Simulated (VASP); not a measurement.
# LiH (Pm-3m) in VASP: further runs

LiH is run at these levels: PBE; tasks: single point.

Program: VASP 6.6.1. These are calculated values, not measurements. Logs are shortened: lines on timing, memory, paths and dates and some standing lists are left out, and cuts for length are marked.

### 1 The cell of the first run

It takes space group Pm-3m (No. 221, cubic). The conventional cell has a = 2.921 Å, b = 2.921 Å, c = 2.921 Å, α = 90.00°, β = 90.00°, γ = 90.00°. Li (site symmetry m-3m) has 8 H at 2.53 Å and 6 Li at 2.92 Å within 3.3 Å. Within 3.3 Å of H (site symmetry m-3m) lie 8 Li at 2.53 Å and 6 H at 2.92 Å.

### 2 Single point, PBE (Cs replaced by Li, lengths x 0.747, strained)

File INCAR:

```
  PREC = Accurate
  ENCUT = 750
  EDIFF = 1E-6
  ISMEAR = 0
  SIGMA = 0.1
  LREAL = F
  LASPH = T
  NELM = 120
  ALGO = Normal
  ISIF = 2
  LWAVE = F
  LCHARG = F
  GGA = PE
  NBANDS = 9
  GGA_COMPAT = F
```

File KPOINTS:

```
regular mesh
0
Gamma
  6 6 6
```

File POSCAR:

```
LiH
1.0
    2.9211651496      0.0000000000      0.0000000000
    0.0000000000      2.9211651496      0.0000000000
    0.0000000000      0.0000000000      2.9211651496
Li H
1 1
Direct
    0.0000000000      0.0000000000      0.0000000000
    0.5000000000      0.5000000000      0.5000000000
```

Potentials or basis: VASP PAW PBE potentials, release 64 (Li_sv, H).

Command:

```sh
> cat potpaw_PBE.64/Li_sv/POTCAR potpaw_PBE.64/H/POTCAR > POTCAR
> mpirun -np 1 vasp_std > vasp.out
```

OUTCAR:

```text
PREC = Accurate
   ENCUT = 750
   EDIFF = 1E-6
   ISMEAR = 0
   LREAL = F
   LASPH = T
   NELM = 120
   ISIF = 2
   GGA = PE

 ion  position               nearest neighbor table
   1  0.000  0.000  0.000-
   2  0.500  0.500  0.500-

  LATTYP: Found a simple cubic cell.
 ALAT       =     2.9211651496

  Lattice vectors:

 A1 = (   2.9211651496,   0.0000000000,   0.0000000000)
 A2 = (   0.0000000000,   2.9211651496,   0.0000000000)
 A3 = (   0.0000000000,   0.0000000000,   2.9211651496)

Analysis of symmetry for initial positions (statically):
=====================================================================
 Subroutine PRICEL returns:
 Original cell was already a primitive cell.

 Routine SETGRP: Setting up the symmetry group for a
 simple cubic supercell.

 Subroutine GETGRP returns: Found 48 space group operations
 (whereof 48 operations were pure point group operations)
 out of a pool of 48 trial point group operations.

The static configuration has the point symmetry O_h .

Analysis of symmetry for dynamics (positions and initial velocities):
=====================================================================
 Subroutine PRICEL returns:
 Original cell was already a primitive cell.

 Routine SETGRP: Setting up the symmetry group for a
 simple cubic supercell.

 Subroutine GETGRP returns: Found 48 space group operations
 (whereof 48 operations were pure point group operations)
 out of a pool of 48 trial point group operations.

The dynamic configuration has the point symmetry O_h .

 Subroutine INISYM returns: Found 48 space group operations
 (whereof 48 operations are pure point group operations),
 and found     1 'primitive' translations

----------------------------------------------------------------------------------------

                                     Primitive cell

  volume of cell :      24.9269

  direct lattice vectors                    reciprocal lattice vectors
     2.921165150  0.000000000  0.000000000     0.342329156  0.000000000  0.000000000
     0.000000000  2.921165150  0.000000000     0.000000000  0.342329156  0.000000000
     0.000000000  0.000000000  2.921165150     0.000000000  0.000000000  0.342329156

  length of vectors
     2.921165150  2.921165150  2.921165150     0.342329156  0.342329156  0.342329156

  position of ions in fractional coordinates (direct lattice)
     0.000000000  0.000000000  0.000000000
     0.500000000  0.500000000  0.500000000

  ion indices of the primitive-cell ions
   primitive index   ion index
                 1           1
                 2           2

----------------------------------------------------------------------------------------

 KPOINTS: regular mesh

Automatic generation of k-mesh.
 Grid dimensions read from file:
 generate k-points for:    6    6    6

 Generating k-lattice:

  Cartesian coordinates                     Fractional coordinates (reciprocal lattice)
     0.057054859  0.000000000  0.000000000     0.166666667  0.000000000  0.000000000
     0.000000000  0.057054859  0.000000000     0.000000000  0.166666667  0.000000000
     0.000000000  0.000000000  0.057054859     0.000000000  0.000000000  0.166666667

  Length of vectors
     0.057054859  0.057054859  0.057054859

  Shift w.r.t. Gamma in fractional coordinates (k-lattice)
     0.000000000  0.000000000  0.000000000

 Subroutine IBZKPT returns following result:
 ===========================================

 Found     20 irreducible k-points:

 Following reciprocal coordinates:
            Coordinates               Weight
  0.000000  0.000000  0.000000      1.000000
  0.166667  0.000000  0.000000      6.000000
  0.333333  0.000000  0.000000      6.000000
  0.500000  0.000000  0.000000      3.000000
  0.166667  0.166667  0.000000     12.000000
  0.333333  0.166667  0.000000     24.000000
[... 12 lines left out ...]
  0.500000  0.500000  0.333333      6.000000
  0.500000  0.500000  0.500000      1.000000
   k-points           NKPTS =     20   k-points in BZ     NKDIM =     20   number of bands    NBANDS=      9
   number of dos      NEDOS =    301   number of ions     NIONS =      2
   total plane-waves  NPLWV =  21952
   dimension x,y,z NGX =    28 NGY =   28 NGZ =   28
   dimension x,y,z NGXF=    56 NGYF=   56 NGZF=   56
   ions per type =               1   1
   NGX,Y,Z   is equivalent  to a cutoff of  15.94, 15.94, 15.94 a.u.
   NGXF,Y,Z  is equivalent  to a cutoff of  31.87, 31.87, 31.87 a.u.
 SYSTEM =  unknown system
   PREC   = accura    normal or accurate (medium, high low for compatibility)
   ISTART =      0    job   : 0-new  1-cont  2-samecut
   ICHARG =      2    charge: 1-file 2-atom 10-const
   ISPIN  =      1    spin polarized calculation?
   LNONCOLLINEAR =      F non collinear calculations
   LSORBIT =      F    spin-orbit coupling
   LASPH  =      T    aspherical Exc in radial PAW
   ENCUT  =  750.0 eV  55.12 Ry    7.42 a.u.   6.52  6.52  6.52*2*pi/ulx,y,z
   NELM   =    120;   NELMIN=  2; NELMDL= -5     # of ELM steps
   EDIFF  = 0.1E-05   stopping-criterion for ELM
   LREAL  =      F    real-space projection
   EDIFFG = 0.1E-04   stopping-criterion for IOM
   NSW    =      0    number of steps for IOM
   IBRION =     -1    ionic relax: 0-MD 1-quasi-New 2-CG
   NFREE  =      0    steps in history (QN), initial steepest desc. (CG)
   ISIF   =      2    stress and relaxation
   ISYM   =      2    0-nonsym 1-usesym 2-fastsym
   POTIM  = 0.5000    time-step for ionic-motion
   TEBEG  =    0.0;   TEEND  =   0.0 temperature during run
   PSTRESS=    0.0 pullay stress
   NELECT =       4.0000    total number of electrons
   NUPDOWN=      -1.0000    fix difference up-down
   EMIN   =  10.00;   EMAX   =-10.00  energy-range for DOS
   EFERMI =   0.00;   METHOD = LEGACY
   ISMEAR =     0;   SIGMA  =   0.10  broadening in eV -4-tet -1-fermi 0-gaus
   EFERMI_NEDOS =   21; number of points for ismear=-14 and -15
   IALGO  =     38    algorithm
   IMIX   =      4    mixing-type and parameters
     AMIX     =   0.40;   BMIX     =  1.00
     AMIX_MAG =   1.60;   BMIX_MAG =  1.00
  volume/ion in A,a.u.               =      12.46        84.11
  Fermi-wavevector in a.u.,A,eV,Ry     =   0.889622  1.681141 10.768016  0.791427
  Thomas-Fermi vector in A             =   2.011206
   LORBIT       =      0    0 simple, 1 ext, 2 COOP (PROOUT), +10 PAW based schemes
   GGA     = PE    functional components
   LHFCALC =     F    Hartree Fock is set to
   AEXX    =    0.0000 exact exchange contribution
   IVDW    =     0    specifies the selected vdW correction
   LEPSILON=     F    determine dielectric tensor
   LRPA    =     F    only Hartree local field effects (RPA)
 non-spin polarized calculation
 Gauss-broadening in eV      SIGMA  =   0.10
  energy-cutoff  :      750.00
  volume of cell :       24.93
 maximum number of plane-waves:      1189
 NGX is ok and might be reduce to    28
   NGX = 13   NGY = 13   NGZ = 13

 number of electron       4.0000000 magnetization

 Free energy of the ion-electron system (eV)
  ---------------------------------------------------
  ext. energy  EPLUGINS =         0.00000000
  ---------------------------------------------------
  free energy    TOTEN  =        -5.35294096 eV

  energy without entropy =       -5.35294096  energy(sigma->0) =       -5.35294096

 E-fermi :   1.1758     XC(G=0):  -7.2657

 val. band max:        0.7446840033   @ k =   0.5000   0.5000   0.5000
 cond. band min:       1.6126674368   @ k =   0.5000   0.0000   0.0000
 fundamental gap:      0.8679834335
 Fermi energy:         1.1757723160

 k-point     1 :       0.0000    0.0000    0.0000
  band No.  band energies     occupation
      1     -46.9816      2.00000
      2      -5.3580      2.00000
      3       9.0213      0.00000
      4      10.3949      0.00000
      5      10.3949      0.00000
      6      10.3949      0.00000
      7      13.0650      0.00000
      8      13.0650      0.00000
      9      24.6334      0.00000

 k-point     2 :       0.1667    0.0000    0.0000
  band No.  band energies     occupation
      1     -46.9792      2.00000
      2      -5.0150      2.00000
      3       6.4514      0.00000
      4       9.5669      0.00000
      5      10.8394      0.00000
      6      10.8394      0.00000
      7      13.5492      0.00000
      8      17.1774      0.00000
      9      22.2459      0.00000

 k-point     3 :       0.3333    0.0000    0.0000
  band No.  band energies     occupation
      1     -46.9744      2.00000
      2      -4.1138      2.00000
      3       3.1273      0.00000
      4       9.2884      0.00000
      5      12.0994      0.00000
      6      12.0994      0.00000
      7      14.9898      0.00000
      8      18.5692      0.00000
      9      18.5692      0.00000

 k-point     4 :       0.5000    0.0000    0.0000
  band No.  band energies     occupation
      1     -46.9719      2.00000
      2      -3.4334      2.00000
      3       1.6127      0.00000
      4       9.1652      0.00000
      5      13.3133      0.00000
      6      13.3133      0.00000
      7      16.4775      0.00000
      8      16.4775      0.00000
      9      16.8951      0.00000
[... 157 lines left out ...]
 k-point    18 :       0.5000    0.3333    0.3333
  band No.  band energies     occupation
      1     -46.9585      2.00000
      2      -0.5203      2.00000
      3       3.8872      0.00000
      4       5.2840      0.00000
      5       7.2826      0.00000
      6       9.4314      0.00000
      7      12.0376      0.00000
      8      13.5098      0.00000
      9      15.4957      0.00000

 k-point    19 :       0.5000    0.5000    0.3333
  band No.  band energies     occupation
      1     -46.9562      2.00000
      2       0.2209      2.00000
      3       4.7819      0.00000
      4       4.7819      0.00000
      5       6.5714      0.00000
      6       9.8788      0.00000
      7      10.9763      0.00000
      8      10.9763      0.00000
      9      15.1105      0.00000

 k-point    20 :       0.5000    0.5000    0.5000
  band No.  band energies     occupation
      1     -46.9539      2.00000
      2       0.7447      2.00000
      3       6.3419      0.00000
      4       6.3419      0.00000
      5       6.3419      0.00000
      6       8.4576      0.00000
      7       8.4576      0.00000
      8       8.4576      0.00000
      9      15.0509      0.00000

------------------------ aborting loop because EDIFF is reached ----------------------------------------

  FORCE on cell =-STRESS in cart. coord.  units (eV):
  Direction    XX          YY          ZZ          XY          YZ          ZX
  --------------------------------------------------------------------------------------
  -------------------------------------------------------------------------------------
  Total       -1.1837119     -1.1837119     -1.1837119     -0.0000000      0.0000000     -0.0000000
  in kB      -76.0831106    -76.0831106    -76.0831106     -0.0000000      0.0000000     -0.0000000
  external PRESSURE =     -76.0831106 kB  Pullay stress =       0.0000000 kB

 VOLUME and BASIS-vectors are now :
 -----------------------------------------------------------------------------
  energy-cutoff  :      750.00
  volume of cell :       24.93
      direct lattice vectors                 reciprocal lattice vectors
     2.921165150  0.000000000  0.000000000     0.342329156  0.000000000  0.000000000
     0.000000000  2.921165150  0.000000000     0.000000000  0.342329156  0.000000000
     0.000000000  0.000000000  2.921165150     0.000000000  0.000000000  0.342329156

 POSITION                                       TOTAL-FORCE (eV/Angst)
 -----------------------------------------------------------------------------------
      0.00000      0.00000      0.00000         0.000000      0.000000      0.000000
      1.46058      1.46058      1.46058         0.000000      0.000000      0.000000
 -----------------------------------------------------------------------------------
    total drift:                               -0.000000      0.000000      0.000000

  FREE ENERGIE OF THE ION-ELECTRON SYSTEM (eV)
  ---------------------------------------------------
  free  energy   TOTEN  =        -5.3529409646 eV

  energy  without entropy=       -5.3529409646  energy(sigma->0) =       -5.35294096
```

Run time: 4.7 s. Hardware: 1 thread of AMD EPYC 7R13 (Zen 3), shared host; peak memory 0.12 GiB.

Results:

```yaml
Free_energy: -5.3529 eV
Pressure: -7.6 GPa
Band_gap_on_the_k_mesh: 0.87 eV (least direct gap 3.83 eV)
```

Levels at points of the mesh, in eV from the valence-band top:
```
           k point  band 1  band 2  band 3  band 4  band 5  band 6  band 7
(0.00, 0.00, 0.00)  -47.73   -6.10    8.28    9.65    9.65    9.65   12.32
(0.50, 0.00, 0.00)  -47.72   -4.18    0.87    8.42   12.57   12.57   15.73
(0.50, 0.50, 0.00)  -47.71   -1.64    2.19    2.19    6.57   14.71   15.78
(0.50, 0.50, 0.50)  -47.70    0.00    5.60    5.60    5.60    7.71    7.71
```

Caveat: the cell differs from its parent crystal (Cs replaced by Li, lengths x 0.747, strained); the cell stands under tension. A k mesh can miss the band edges.

### 3 Single point, PBE (Cs replaced by Li, lengths x 0.747, strained)

File INCAR:

```
ALGO     = Normal         # electronic algorithm
EDIFF    = 1E-6           # SCF threshold, eV
ENCUT    = 750            # plane-wave cutoff, eV
GGA      = PE             # functional
GGA_COMPAT= F            
ISIF     = 2              # what is computed and relaxed
ISMEAR   = 0              # smearing method
LASPH    = T              # aspherical terms in the spheres
LCHARG   = F              # write CHGCAR
LREAL    = F              # projectors in reciprocal space
LWAVE    = F              # write WAVECAR
NBANDS   = 9              # bands
NELM     = 120            # most SCF steps
PREC     = Accurate       # precision mode
SIGMA    = 0.02           # smearing width, eV
```

File KPOINTS:

```
k-points
0
Gamma
  10 10 10
```

POSCAR is that of step 2.

Potentials or basis: VASP PAW PBE potentials, release 64 (Li_sv, H).

Command:

```sh
> cat potpaw_PBE.64/Li_sv/POTCAR potpaw_PBE.64/H/POTCAR > POTCAR
> mpirun -np 1 vasp_std > vasp.out
```

Wall time 11 s (1 thread of AMD EPYC 7R13 (Zen 3), shared host); peak memory 0.13 GiB.

The run converged. Its results:

| Quantity | Value |
| --- | --- |
| Free energy | -5.3569 eV |
| Pressure | -7.7 GPa |
| Band gap on the k mesh | 0.88 eV (least direct gap 3.84 eV) |

Levels at points of the mesh, in eV from the valence-band top:
| k point | band 1 | band 2 | band 3 | band 4 | band 5 | band 6 |
| --- | --- | --- | --- | --- | --- | --- |
| (0.00, 0.00, 0.00) | -47.71 | -6.10 | 8.28 | 9.66 | 9.66 | 9.66 |
| (0.50, 0.00, 0.00) | -47.70 | -4.17 | 0.88 | 8.42 | 12.58 | 12.58 |
| (0.50, 0.50, 0.00) | -47.69 | -1.64 | 2.20 | 2.20 | 6.58 | 14.72 |
| (0.50, 0.50, 0.50) | -47.68 | 0.00 | 5.61 | 5.61 | 5.61 | 7.72 |

Caveat: the cell differs from its parent crystal (Cs replaced by Li, lengths x 0.747, strained); the cell stands under tension. A k mesh can miss the band edges.
